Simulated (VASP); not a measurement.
# TaN (P-6m2) in VASP: single point with PBEsol

Aim: the single point of TaN with PBEsol.

All numbers are computed with VASP 6.6.1; they aren't measurements. Logs are shortened: lines on timing, memory, paths and dates and some standing lists are left out, and cuts for length are marked.

### 1 The cell of the first run

Symmetry: P-6m2, No. 187, hexagonal system. The conventional cell has a = 3.087 Å, b = 3.087 Å, c = 2.576 Å, α = 90.00°, β = 90.00°, γ = 120.00°. Ta (site symmetry -6m2) has 6 N at 2.20 Å and 2 Ta at 2.58 Å within 2.9 Å. N (site symmetry -6m2) has 6 Ta at 2.20 Å and 2 N at 2.58 Å within 2.9 Å.

### 2 Single point, PBEsol

Contents of INCAR:

```
ALGO     = Normal         # electronic algorithm
EDIFF    = 1E-6           # SCF threshold, eV
ENCUT    = 700            # plane-wave cutoff, eV
GGA      = PS             # functional
GGA_COMPAT= F            
ISIF     = 2              # what is computed and relaxed
ISMEAR   = 0              # smearing method
LASPH    = T              # aspherical terms in the spheres
LCHARG   = F              # write CHGCAR
LREAL    = F              # projectors in reciprocal space
LWAVE    = F              # write WAVECAR
NBANDS   = 16             # bands
NELM     = 120            # most SCF steps
PREC     = Accurate       # precision mode
SIGMA    = 0.15           # smearing width, eV
```

Contents of KPOINTS:

```
k-points
0
Gamma
  24 24 24
```

Contents of POSCAR:

```
TaN
1.0
    3.0867593042      0.0000000000      0.0000000000
   -1.5433796521      2.6732119728      0.0000000000
    0.0000000000      0.0000000000      2.5759530411
Ta N
1 1
Direct
    0.3333333333      0.6666666667      0.5000000000
    0.0000000000      0.0000000000      0.0000000000
```

Potentials or basis: VASP PAW PBE potentials, release 64 (Ta_sv_GW, N).

Started as:

```sh
> cat potpaw_PBE.64/Ta_sv_GW/POTCAR potpaw_PBE.64/N/POTCAR > POTCAR
> mpirun -np 1 vasp_std > vasp.out
```

OUTCAR:

```text
EDIFF = 1E-6
   ENCUT = 700
   GGA = PS
   ISIF = 2
   ISMEAR = 0
   LASPH = T
   LREAL = F
   NELM = 120
   PREC = Accurate

 ion  position               nearest neighbor table
   1  0.333  0.667  0.500-   2 2.20   2 2.20   2 2.20   2 2.20   2 2.20   2 2.20
   2  0.000  0.000  0.000-   1 2.20   1 2.20   1 2.20   1 2.20   1 2.20   1 2.20

  LATTYP: Found a hexagonal cell.
 ALAT       =     3.0867593042
 C/A-ratio  =     0.8345169763

  Lattice vectors:

 A1 = (   3.0867593042,   0.0000000000,   0.0000000000)
 A2 = (  -1.5433796521,   2.6732119728,   0.0000000000)
 A3 = (   0.0000000000,   0.0000000000,   2.5759530411)

Analysis of symmetry for initial positions (statically):
=====================================================================
 Subroutine PRICEL returns:
 Original cell was already a primitive cell.

 Routine SETGRP: Setting up the symmetry group for a
 hexagonal supercell.

 Subroutine GETGRP returns: Found 12 space group operations
 (whereof 12 operations were pure point group operations)
 out of a pool of 24 trial point group operations.

The static configuration has the point symmetry D_3h.

Analysis of symmetry for dynamics (positions and initial velocities):
=====================================================================
 Subroutine PRICEL returns:
 Original cell was already a primitive cell.

 Routine SETGRP: Setting up the symmetry group for a
 hexagonal supercell.

 Subroutine GETGRP returns: Found 12 space group operations
 (whereof 12 operations were pure point group operations)
 out of a pool of 24 trial point group operations.

The dynamic configuration has the point symmetry D_3h.

 Subroutine INISYM returns: Found 12 space group operations
 (whereof 12 operations are pure point group operations),
 and found     1 'primitive' translations

----------------------------------------------------------------------------------------

                                     Primitive cell

  volume of cell :      21.2556

  direct lattice vectors                    reciprocal lattice vectors
     3.086759304  0.000000000  0.000000000     0.323964359  0.187040910  0.000000000
    -1.543379652  2.673211973  0.000000000     0.000000000  0.374081820  0.000000000
     0.000000000  0.000000000  2.575953041     0.000000000  0.000000000  0.388205835

  length of vectors
     3.086759304  3.086759304  2.575953041     0.374081820  0.374081820  0.388205835

  position of ions in fractional coordinates (direct lattice)
     0.333333333  0.666666667  0.500000000
     0.000000000  0.000000000  0.000000000

  ion indices of the primitive-cell ions
   primitive index   ion index
                 1           1
                 2           2

----------------------------------------------------------------------------------------

 KPOINTS: k-points

Automatic generation of k-mesh.
 Grid dimensions read from file:
 generate k-points for:   24   24   24

 Generating k-lattice:

  Cartesian coordinates                     Fractional coordinates (reciprocal lattice)
     0.013498515  0.007793371  0.000000000     0.041666667  0.000000000  0.000000000
     0.000000000  0.015586742  0.000000000     0.000000000  0.041666667  0.000000000
     0.000000000  0.000000000  0.016175243     0.000000000  0.000000000  0.041666667

  Length of vectors
     0.015586742  0.015586742  0.016175243

  Shift w.r.t. Gamma in fractional coordinates (k-lattice)
     0.000000000  0.000000000  0.000000000

 Subroutine IBZKPT returns following result:
 ===========================================

 Found    793 irreducible k-points:

 Following reciprocal coordinates:
            Coordinates               Weight
  0.000000  0.000000  0.000000      1.000000
  0.041667 -0.000000  0.000000      6.000000
  0.083333  0.000000  0.000000      6.000000
  0.125000 -0.000000  0.000000      6.000000
  0.166667 -0.000000  0.000000      6.000000
  0.208333 -0.000000  0.000000      6.000000
[... 16 lines left out ...]
  0.416667  0.041667  0.000000     12.000000
  0.458333  0.041667  0.000000     12.000000
 [... further k-points ...]
   k-points           NKPTS =    793   k-points in BZ     NKDIM =    793   number of bands    NBANDS=     16
   number of dos      NEDOS =    301   number of ions     NIONS =      2
   total plane-waves  NPLWV =  18816
   dimension x,y,z NGX =    28 NGY =   28 NGZ =   24
   dimension x,y,z NGXF=    56 NGYF=   56 NGZF=   48
   ions per type =               1   1
   NGX,Y,Z   is equivalent  to a cutoff of  15.08, 15.08, 15.49 a.u.
   NGXF,Y,Z  is equivalent  to a cutoff of  30.16, 30.16, 30.98 a.u.
 SYSTEM =  unknown system
   PREC   = accura    normal or accurate (medium, high low for compatibility)
   ISTART =      0    job   : 0-new  1-cont  2-samecut
   ICHARG =      2    charge: 1-file 2-atom 10-const
   ISPIN  =      1    spin polarized calculation?
   LNONCOLLINEAR =      F non collinear calculations
   LSORBIT =      F    spin-orbit coupling
   LASPH  =      T    aspherical Exc in radial PAW
   ENCUT  =  700.0 eV  51.45 Ry    7.17 a.u.   6.66  6.66  5.56*2*pi/ulx,y,z
   NELM   =    120;   NELMIN=  2; NELMDL= -5     # of ELM steps
   EDIFF  = 0.1E-05   stopping-criterion for ELM
   LREAL  =      F    real-space projection
   EDIFFG = 0.1E-04   stopping-criterion for IOM
   NSW    =      0    number of steps for IOM
   IBRION =     -1    ionic relax: 0-MD 1-quasi-New 2-CG
   NFREE  =      0    steps in history (QN), initial steepest desc. (CG)
   ISIF   =      2    stress and relaxation
   ISYM   =      2    0-nonsym 1-usesym 2-fastsym
   POTIM  = 0.5000    time-step for ionic-motion
   TEBEG  =    0.0;   TEEND  =   0.0 temperature during run
   PSTRESS=    0.0 pullay stress
   NELECT =      18.0000    total number of electrons
   NUPDOWN=      -1.0000    fix difference up-down
   EMIN   =  10.00;   EMAX   =-10.00  energy-range for DOS
   EFERMI =   0.00;   METHOD = LEGACY
   ISMEAR =     0;   SIGMA  =   0.15  broadening in eV -4-tet -1-fermi 0-gaus
   EFERMI_NEDOS =   21; number of points for ismear=-14 and -15
   IALGO  =     38    algorithm
   IMIX   =      4    mixing-type and parameters
     AMIX     =   0.40;   BMIX     =  1.00
     AMIX_MAG =   1.60;   BMIX_MAG =  1.00
  volume/ion in A,a.u.               =      10.63        71.72
  Fermi-wavevector in a.u.,A,eV,Ry     =   1.548844  2.926890 32.639250  2.398917
  Thomas-Fermi vector in A             =   2.653736
   LORBIT       =      0    0 simple, 1 ext, 2 COOP (PROOUT), +10 PAW based schemes
   GGA     = PS    functional components
   LHFCALC =     F    Hartree Fock is set to
   AEXX    =    0.0000 exact exchange contribution
   IVDW    =     0    specifies the selected vdW correction
   LEPSILON=     F    determine dielectric tensor
   LRPA    =     F    only Hartree local field effects (RPA)
 non-spin polarized calculation
 Gauss-broadening in eV      SIGMA  =   0.15
  energy-cutoff  :      700.00
  volume of cell :       21.26
 maximum number of plane-waves:       917
 NGX is ok and might be reduce to    28

 number of electron      17.9999999 magnetization

 Free energy of the ion-electron system (eV)
  ---------------------------------------------------
  ext. energy  EPLUGINS =         0.00000000
  ---------------------------------------------------
  free energy    TOTEN  =       -25.53762368 eV

  energy without entropy =      -25.53258877  energy(sigma->0) =      -25.53510623

 E-fermi :  12.6234     XC(G=0): -13.9056

 val. band max:       12.6195864586   @ k =   0.0833   0.0000   0.4167
 cond. band min:      12.6235598924   @ k =   0.0417  -0.0000   0.2917
 fundamental gap:      0.0039734338
 Fermi energy:        12.6233693192

 k-point     1 :       0.0000    0.0000    0.0000
  band No.  band energies     occupation
      1     -55.9268      2.00000
      2     -22.1694      2.00000
      3     -22.1694      2.00000
      4     -21.6007      2.00000
      5      -5.4155      2.00000
      6       6.7305      2.00000
[... 8 lines left out ...]
     15      26.3736      0.00000
     16      27.8060      0.00000

 k-point     2 :       0.0417   -0.0000    0.0000
  band No.  band energies     occupation
      1     -55.9260      2.00000
      2     -22.1831      2.00000
      3     -22.1723      2.00000
      4     -21.5994      2.00000
      5      -5.3822      2.00000
      6       6.6362      2.00000
[... 8 lines left out ...]
     15      26.2838      0.00000
     16      27.8644      0.00000

 k-point     3 :       0.0833    0.0000    0.0000
  band No.  band energies     occupation
      1     -55.9239      2.00000
      2     -22.2230      2.00000
      3     -22.1807      2.00000
      4     -21.5956      2.00000
      5      -5.2842      2.00000
      6       6.3863      2.00000
[... 8 lines left out ...]
     15      26.1055      0.00000
     16      28.0359      0.00000

 k-point     4 :       0.1250   -0.0000    0.0000
  band No.  band energies     occupation
      1     -55.9205      2.00000
      2     -22.2858      2.00000
      3     -22.1941      2.00000
      4     -21.5896      2.00000
      5      -5.1280      2.00000
      6       6.0457      2.00000
[... 8 lines left out ...]
     15      25.9376      0.00000
     16      28.3104      0.00000
[... 324 lines left out ...]
 k-point    22 :       0.3750    0.0417    0.0000
  band No.  band energies     occupation
      1     -55.8882      2.00000
      2     -22.8430      2.00000
      3     -22.3264      2.00000
      4     -21.5319      2.00000
      5      -3.6108      2.00000
      6       4.1928      2.00000
[... 8 lines left out ...]
     15      24.7642      0.00000
     16      27.6363      0.00000

 k-point    23 :       0.4167    0.0417    0.0000
  band No.  band energies     occupation
      1     -55.8854      2.00000
      2     -22.8882      2.00000
      3     -22.3375      2.00000
      4     -21.5269      2.00000
      5      -3.4781      2.00000
      6       4.1022      2.00000
[... 8 lines left out ...]
     15      24.0030      0.00000
     16      27.7589      0.00000

 k-point    24 :       0.4583    0.0417    0.0000
  band No.  band energies     occupation
      1     -55.8840      2.00000
      2     -22.9115      2.00000
      3     -22.3432      2.00000
      4     -21.5243      2.00000
      5      -3.4093      2.00000
      6       4.0589      2.00000
[... 8 lines left out ...]
     15      23.4082      0.00000
     16      27.8820      0.00000

 [... further k-points ...]

------------------------ aborting loop because EDIFF is reached ----------------------------------------

  FORCE on cell =-STRESS in cart. coord.  units (eV):
  Direction    XX          YY          ZZ          XY          YZ          ZX
  --------------------------------------------------------------------------------------
  -------------------------------------------------------------------------------------
  Total       -3.5723019     -3.5723019     11.6646456      0.0000000     -0.0000000      0.0000000
  in kB     -269.2679327   -269.2679327    879.2411901      0.0000000     -0.0000000      0.0000000
  external PRESSURE =     113.5684416 kB  Pullay stress =       0.0000000 kB

 VOLUME and BASIS-vectors are now :
 -----------------------------------------------------------------------------
  energy-cutoff  :      700.00
  volume of cell :       21.26
      direct lattice vectors                 reciprocal lattice vectors
     3.086759304  0.000000000  0.000000000     0.323964359  0.187040910  0.000000000
    -1.543379652  2.673211973  0.000000000     0.000000000  0.374081820  0.000000000
     0.000000000  0.000000000  2.575953041     0.000000000  0.000000000  0.388205835

 POSITION                                       TOTAL-FORCE (eV/Angst)
 -----------------------------------------------------------------------------------
     -0.00000      1.78214      1.28798        -0.000000      0.000000      0.000000
      0.00000      0.00000      0.00000         0.000000     -0.000000      0.000000
 -----------------------------------------------------------------------------------
    total drift:                                0.000001     -0.000000     -0.000000

  FREE ENERGIE OF THE ION-ELECTRON SYSTEM (eV)
  ---------------------------------------------------
  free  energy   TOTEN  =       -25.5376236838 eV

  energy  without entropy=      -25.5325887745  energy(sigma->0) =      -25.53510623
```

It took 5.3 min on 1 thread of Intel Xeon Platinum 8259CL at 2.50GHz (Skylake/Cascade Lake), shared host; peak memory 0.55 GiB.

Results:

- Free energy: -25.5376 eV
- Pressure: 11.4 GPa
- Band gap on the k mesh: zero (bands 9 and 10 overlap by 0.96 eV)

Levels at points of the mesh, in eV from the Fermi level:
```tsv
k point	band 7	band 8	band 9	band 10	band 11	band 12
(0.00, 0.00, 0.00)	-5.89	-4.45	-1.72	1.16	4.41	4.41
(0.50, 0.00, 0.00)	-4.02	-3.91	-3.54	2.28	4.03	4.10
(0.00, 0.00, 0.50)	-5.03	-5.03	0.02	0.02	2.03	2.03
(0.50, 0.00, 0.50)	-6.79	-6.06	0.13	3.62	4.48	6.25
```

Caveat: the stress differs along the axes, from -27 to 88 GPa; the PAW data sets were made with another functional, which shifts forces and pressure a little; spin-orbit coupling is left out, which moves the levels of the heavy elements.
